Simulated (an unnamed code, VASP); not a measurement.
## Two plane-wave programs on Ba3Hg

INCAR

```
SYSTEM = Ba3Hg
PREC = Accurate ; ENCUT = 550
EDIFF = 1E-7 ; ISMEAR = 0
SIGMA = 0.1 ; LREAL = .False.
LASPH = .True. ; NELM = 120
ALGO = Normal ; ISIF = 3
LWAVE = .False. ; LCHARG = .False.
GGA = PE ; IBRION = 2
NSW = 90 ; EDIFFG = -0.04
GGA_COMPAT = .False. ; NELMIN = 4
```

File KPOINTS:

```
Automatic mesh
0
Gamma
  6 6 6
  0 0 0
```

File POSCAR:

```
Ba3Hg
1.0
   -2.4941777769      2.4941777769      5.5714100989
    2.4941777769     -2.4941777769      5.5714100989
    2.4941777769      2.4941777769     -5.5714100989
Ba Hg
3 1
Direct
    0.5000000000      0.5000000000      0.0000000000
    0.2500000000      0.7500000000      0.5000000000
    0.7500000000      0.2500000000      0.5000000000
    0.0000000000      0.0000000000      0.0000000000
```

Input for the unnamed code:

```yaml
crystal:
  lattice:
    - [-2.4941777769, 2.4941777769, 5.5714100989]
    - [2.4941777769, -2.4941777769, 5.5714100989]
    - [2.4941777769, 2.4941777769, -5.5714100989]
  atoms:
    - { symbol: Ba, position: [0.5, 0.5, 0.0] }
    - { symbol: Ba, position: [0.25, 0.75, 0.5] }
    - { symbol: Ba, position: [0.75, 0.25, 0.5] }
    - { symbol: Hg, position: [0.0, 0.0, 0.0] }
basis:
  ecutwfc: 420
kpoints:
  mp_grid: { grid: [6, 6, 6] }
hamiltonian:
  xc: pbe
scf:
  occupations: { method: gaussian, width: 0.1 }
  lower_state_search: "off"
output:
  forces: true
  stress: true
  eigenvalues: true
relax:
  adjacent_minimum: "off"
  f_tol: 0.04
  max_steps: 70
  cell: { stress_tol: 0.4 }
```

Alike in both runs: task relaxation of cell and atoms; functional PBE; k mesh 6 × 6 × 6; occupations gaussian, width 0.1 eV; no spin polarisation.

|  | VASP | unnamed code |
| --- | --- | --- |
| version | VASP 6.6.1 | unnamed code |
| potentials or method | VASP PAW PBE potentials, release 64 (Ba_sv, Hg_sv_GW) | scalar-relativistic, plane waves, PAW |
| plane-wave cutoff (eV) | 550 | 420 |
| valence electrons in the cell | 50 | 50 |

|  | VASP | unnamed code | unnamed code less VASP |
| --- | --- | --- | --- |
| gap on the k mesh at the Fermi level, each at its own relaxed structure (eV) | none | none | - |
| relaxed volume (Å³/atom) | 45.96 | 45.65 | -0.308 |
| relaxed length of the cell vector where the two differ most in proportion (Å) | 7.255 | 7.215 | -0.0408 |

A gap of «none» marks a metal or a gap that the smearing closes.

Neither program's run includes spin-orbit coupling. Noted on VASP's run: the volume moved by over 15 %.

How long it took:

|  | unnamed code | VASP |
| --- | --- | --- |
| wall time | 57 s | not given |
| run on | 1 thread | 1 core |
| processor | Arm Neoverse V1 | Intel Xeon Platinum 8375C (Ice Lake) |
| launch command | `dft run input.yaml --threads 1 --pin off --max-ram 2560MiB --backend cpu --events-out ev --progress --plain --runs-dir out` | `mpirun -np 1 vasp_std > vasp.out` |

Each run was timed once on a shared host, so it is rough. The unnamed code's time covers its whole relaxation, of 5 steps. The unnamed code was a development build.
